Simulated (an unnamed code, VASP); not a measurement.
# RbNa3Te2 in VASP and in the unnamed code

```
CELL_PARAMETERS angstrom
5.13539 0.00000 0.00000
-2.56769 4.44738 0.00000
0.00000 0.00000 8.26660
ATOMIC_POSITIONS crystal
Rb 0.00000 0.00000 0.00000
Na 0.00000 0.00000 0.50000
Na 0.33333 0.66667 0.00000
Na 0.33333 0.66667 0.50000
Te 0.66667 0.33333 0.26043
Te 0.66667 0.33333 0.73957
```

Change from the starting cell: species swapped into the Ce2CoSi3 type (P-6m2, No. 187).

Alike in both runs: functional PBE; k mesh 12 × 12 × 6; occupations gaussian, width 0.01 eV; no spin polarisation.

The unnamed code relaxed the structure, and its values are those at the end. VASP's run is a single point on that final structure, the one shown.

```csv
,VASP,unnamed code
version,VASP 6.6.1,unnamed code
potentials or method,"VASP PAW PBE potentials, release 64 (Rb_sv, Na_pv, Te)","scalar-relativistic, plane waves, PAW"
plane-wave cutoff (eV),520,420
valence electrons in the cell,42,68
```

```tsv
	VASP	unnamed code	unnamed code less VASP
gap on the k mesh at the Fermi level (eV)	0.25	0.26	+0.002
least direct gap on the mesh (eV)	0.30	0.31	+0.003
pressure (GPa)	0.1	0.0	-0.03
```

With one functional, cell and mesh, what is left measures potentials, basis and numerics. VASP's potentials hold 42 valence electrons a cell and the unnamed code's 68, so a difference there can come from the potentials and not from the codes.

Spin-orbit coupling is off throughout.

Time and hardware:

- unnamed code: 114 s of wall time on 1 thread of an Intel Xeon Platinum 8259CL (Skylake/Cascade Lake), started by `dft run input.yaml --threads 1 --pin off --max-ram 2560MiB --backend cpu --events-out ev --progress --plain --runs-dir out`.

Each time is that of a single run on a shared host, so it is rough. The unnamed code's time covers its whole relaxation, of 2 steps. The unnamed code was a development build. These times show the scale of the cost.
